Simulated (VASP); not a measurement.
# CoPdO2: single point with BLYP+D3(BJ)+U

The system is CoPdO2.

```
Co Pd O
1.0
     1.40439    0.81083    5.92080
    -1.40439    0.81083    5.92080
     0.00000   -1.62165    5.92080
Co Pd O
1 1 2
Direct
  0.50000 0.50000 0.50000
  0.00000 0.00000 0.00000
  0.11159 0.11159 0.11159
  0.88841 0.88841 0.88841
```

```
Program                : VASP 6.6.1
Task                   : single point
Functional             : BLYP
Dispersion             : D3(BJ)
Potentials or basis    : VASP PAW PBE potentials, release 64 (Co_sv, Pd_sv_GW, O)
Cutoff                 : 700 eV
k mesh                 : 10 × 10 × 10
Occupations            : gaussian, width 0.05 eV
Spin                   : collinear spin, zero start
Starting moments       : [0.0, 0.0, 0.0, 0.0] μB
Hubbard terms          : Co d U = 3.3 eV
Dipole correction      : no
Further INCAR settings : ALGO = Normal; EDIFF = 1e-06; NBANDS = 36
```

```
Pressure                                              : 8.5 GPa
Largest force                                         : 0.080 eV/Å
Net moment                                            : 0.00 μB per cell
Valence electrons inside the program's atomic spheres : Co 15.07; Pd 15.67; O 5.05
Dispersion energy per atom                            : -0.641 eV
```

Forces in eV/Å, atoms in the order of the input:
```
Co   0.000  0.000  0.000
Pd   0.000  0.000  0.000
O    0.000  0.000  0.080
O    0.000  0.000 -0.080
```

Stress tensor (GPa, compression positive):
```
8.19 0.00 0.00
0.00 8.19 0.00
0.00 0.00 9.18
```

Levels at points of the mesh, in eV from the Fermi level:
Spin up:
```
           k point  band 22  band 23  band 24  band 25  band 26  band 27
(0.00, 0.00, 0.00)    -2.28    -1.52    -1.52     2.46     2.46     3.25
(0.50, 0.00, 0.00)    -1.34    -0.36     0.93     1.89     2.14     3.70
(0.50, 0.50, 0.00)    -1.79    -0.36     0.47     2.43     2.44     3.73
(0.50, 0.50, 0.50)    -1.72    -0.74    -0.74     2.19     2.19     4.43
```
Spin down:
```
           k point  band 22  band 23  band 24  band 25  band 26  band 27
(0.00, 0.00, 0.00)    -2.28    -1.52    -1.52     2.46     2.46     3.25
(0.50, 0.00, 0.00)    -1.34    -0.36     0.93     1.89     2.14     3.70
(0.50, 0.50, 0.00)    -1.79    -0.36     0.47     2.43     2.44     3.73
(0.50, 0.50, 0.50)    -1.72    -0.74    -0.74     2.19     2.19     4.43
```

Eigenvalues of the final occupation matrices:
```csv
site,spin,trace,eigenvalues
site 1 d,1,3.37,0.31 0.31 0.92 0.92 0.92
site 1 d,2,3.37,0.31 0.31 0.92 0.92 0.92
```

It took 35 min on 1 thread of Intel(R) Xeon(R) 6975P-C (Granite Rapids) (shared host), peak memory 0.8 GiB.

Caveat: the cell stands under pressure; no moment was typed at the start, so none could form; the PAW data sets were made with another functional, which shifts forces and pressure a little.
